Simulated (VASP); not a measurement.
Cd2O, 3 atoms in the cell. The typed cell holds 3 atoms: a = 4.113 Å, b = 4.113 Å, c = 6.534 Å, α = 90.00°, β = 90.00°, γ = 120.00°. The cell was generated, and may not be a known phase.

| Quantity | Value |
| --- | --- |
| Program | VASP 6.6.1 |
| Task | single point |
| Functional | PBE |
| Potentials or basis | VASP PAW PBE potentials, release 64 (Cd, O) |
| Cutoff | 600 eV |
| k mesh | 6 × 6 × 3 |
| Occupations | gaussian, width 0.2 eV |
| Spin | no spin polarisation |
| Dipole correction | no |
| Further INCAR settings | ALGO = Normal; EDIFF = 1e-06; NBANDS = 22 |

Potentials or basis: VASP PAW PBE potentials, release 64 (Cd, O).

Launch:

```console
$ cat potpaw_PBE.64/Cd/POTCAR potpaw_PBE.64/O/POTCAR > POTCAR
$ mpirun -np 1 vasp_std > vasp.out
```

Hardware: 1 thread of Intel Xeon 8481C, with other jobs on the host.

How long does it take, and how much memory?

Run time: 32 s on 1 thread of Intel Xeon 8481C (shared host), peak memory 0.25 GiB. Counts: scf iterations 16, k points 14.
